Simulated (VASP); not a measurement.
Input of a VASP 6.6.1 run:

Contents of INCAR:

```
SYSTEM = Ti
PREC     = Accurate       ! precision mode
ENCUT    = 520            ! plane-wave cutoff, eV
EDIFF    = 1E-6           ! SCF threshold, eV
ISMEAR   = 0              ! smearing method
SIGMA    = 0.15           ! smearing width, eV
LREAL    = .False.        ! projectors in reciprocal space
LASPH    = .True.         ! aspherical terms in the spheres
NELM     = 150            ! most SCF steps
ALGO     = Normal         ! electronic algorithm
ISIF     = 2              ! what is computed and relaxed
LWAVE    = .False.        ! write WAVECAR
LCHARG   = .False.        ! write CHGCAR
ISPIN    = 2              ! spin polarisation
MAGMOM   = 0.375          ! initial moments
LORBIT   = 11             ! projections on sites
NUPDOWN  = 0.375          ! fixed moment
LMAXMIX  = 4              ! l up to which the mixer works
GGA      = PE             ! functional
NBANDS   = 16             ! bands
```

KPOINTS

```
regular mesh
0
Gamma
  20 20 20
  0 0 0
```

File POSCAR:

```
Ti
1.0
    0.0000000000      2.0962897449      2.0962897449
    2.0962897449      0.0000000000      2.0962897449
    2.0962897449      2.0962897449      0.0000000000
Ti
1
Direct
    0.0000000000      0.0000000000      0.0000000000
```

Potentials or basis: VASP PAW PBE potentials, release 64 (Ti_sv).

Command:

```bash
$ cat potpaw_PBE.64/Ti_sv/POTCAR > POTCAR
$ mpirun -np 1 vasp_std > vasp.out
```

Task: What does it give for the pressure?

Result: -5.5 GPa.

Caveat: the cell stands under tension; the total moment is fixed, so each spin has its own Fermi level and the state may be an excited one.

Cost: the PBE single point behind this took 70 s (wall time) on one MPI rank of Intel Xeon 6975P-C (Granite Rapids). The host was shared, so the time is rough.
